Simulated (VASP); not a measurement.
Here is a VASP 6.6.1 calculation.

INCAR

```
SYSTEM = Si
  ALGO = Normal
  EDIFF = 1E-6
  ENCUT = 500
  GGA_COMPAT = .False.
  ISIF = 2
  ISMEAR = 0
  LASPH = .True.
  LCHARG = .True.
  LELF = .True.
  LREAL = .False.
  LVHAR = .True.
  LWAVE = .False.
  NBANDS = 11
  NELM = 120
  PREC = Accurate
  SIGMA = 0.01
```

The input KPOINTS:

```
k-points
0
Gamma
  6 6 6
  0 0 0
```

POSCAR

```
Si
1.0
    0.0000000000      2.7221188977      2.7221188977
    2.7221188977      0.0000000000      2.7221188977
    2.7221188977      2.7221188977      0.0000000000
Si
2
Direct
    0.0000000000      0.0000000000      0.0000000000
    0.2500000000      0.2500000000      0.2500000000
```

Potentials or basis: VASP PAW LDA potentials, release 64 (Si).

Launch:

```sh
$ cat potpaw_LDA.64/Si/POTCAR > POTCAR
$ mpirun -np 1 vasp_std > vasp.out
```

(1) Estimate the pressure.

(2) Estimate the band gap on the k mesh.

## Answers

(1) -2.0 GPa.

(2) 0.61 eV (least direct gap 2.52 eV).

Time and hardware: the LDA single point behind this (2 atoms in its input) needed 6 s (wall time) on one MPI rank of Intel Xeon 8481C. The host was shared with other jobs.
